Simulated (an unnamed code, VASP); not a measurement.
**One calculation of TiO2, two programs**

```
Ti O
1.0
     1.53915    0.88863    5.60010
    -1.53915    0.88863    5.60010
     0.00000   -1.77726    5.60010
Ti O
1 2
Direct
  0.00000 0.00000 0.00000
  0.60176 0.60176 0.60176
  0.39824 0.39824 0.39824
```

Alike in both runs: task single point; functional PBE; dispersion D3(BJ); k mesh 9 × 9 × 9; occupations gaussian, width 0.05 eV; no spin polarisation; Hubbard terms Ti d U = 4.0 eV.

|  | VASP | unnamed code |
| --- | --- | --- |
| version | VASP 6.6.1 | unnamed code |
| potentials or method | VASP PAW PBE potentials, release 64 (Ti_sv, O_h) | scalar-relativistic, plane waves, PAW |
| plane-wave cutoff (eV) | 1340 | 520 |
| valence electrons in the cell | 24 | 24 |

```csv
,VASP,unnamed code,unnamed code less VASP
gap on the k mesh at the Fermi level (eV),2.68,2.63,-0.053
least direct gap on the mesh (eV),2.90,2.82,-0.082
pressure (GPa),-16.4,-18.0,-1.60
"traceless stress, the component that is largest in VASP (GPa)",-2.75,-3.10,-0.345
rms of the force components (eV/Å),1.092,1.229,+0.1375
```

The programs project onto different local orbitals, so the same U acts differently, and such runs can settle in different states. Atom by atom the forces differ by 0.138 eV/Å (rms over components).

Time and hardware:

- unnamed code: 17 s of wall time on 1 thread of an Arm Neoverse N1, started by `dft run input.yaml --threads 1 --pin off --max-ram 2048MiB --backend cpu --events-out ev --progress --plain --runs-dir out`.

Each time is that of a single run on a host shared with other jobs, which can slow it. A run may also have computed things that aren't shown. The unnamed code was a development build.
